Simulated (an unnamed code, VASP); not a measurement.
BaTiO3: VASP beside the unnamed code

```
CELL_PARAMETERS angstrom
3.95574 0.00000 0.00000
0.00000 3.95574 0.00000
0.00000 0.00000 25.18510
ATOMIC_POSITIONS crystal
Ba 0.00000 0.00000 0.30678
Ba 0.00000 0.00000 0.46261
Ba 0.00000 0.00000 0.62312
O 0.50000 0.50000 0.30418
O 0.50000 0.00000 0.38038
O 0.00000 0.50000 0.38038
O 0.50000 0.50000 0.46115
O 0.50000 0.00000 0.53950
O 0.00000 0.50000 0.53950
O 0.50000 0.50000 0.61930
O 0.50000 0.00000 0.69743
O 0.00000 0.50000 0.69743
Ti 0.50000 0.50000 0.37940
Ti 0.50000 0.50000 0.53859
Ti 0.50000 0.50000 0.69306
```

Alike in both runs: functional PBEsol; k mesh 7 × 7 × 1; occupations gaussian, width 0.05 eV; no spin polarisation.

The unnamed code relaxed the structure, and its values are those at the end. VASP's run is a single point on that final structure, the one shown.

|  | VASP | unnamed code |
| --- | --- | --- |
| version | VASP 6.6.1 | unnamed code |
| potentials or method | VASP PAW PBE potentials, release 64 (Ba_sv, O, Ti_sv) | scalar-relativistic, plane waves, PAW |
| plane-wave cutoff (eV) | 520 | 420 |
| valence electrons in the cell | 120 | 120 |

|  | VASP | unnamed code | unnamed code less VASP |
| --- | --- | --- | --- |
| gap on the k mesh at the Fermi level (eV) | 0.46 | 0.51 | +0.051 |
| least direct gap on the mesh (eV) | 1.04 | 1.08 | +0.035 |
| rms of the force components (eV/Å) | 0.051 | 0.004 | -0.0473 |

VASP's potentials were made for PBE, not for PBEsol. The unnamed code's warnings: vacuum density over bound, xc potential rough in thin density.

Neither program's run includes spin-orbit coupling.

Run times:

- unnamed code: 205 s of wall time on 2 threads of an AMD EPYC 7R43 (Zen 3), started by `dft run input.yaml --threads 2 --pin off --max-ram 5120MiB --backend cpu --events-out ev --progress --plain --runs-dir out`.

Each time is that of a single run on a shared host, so it is rough. The unnamed code's time covers its whole relaxation, of 8 steps. The unnamed code was a development build. These times show the scale of the cost.
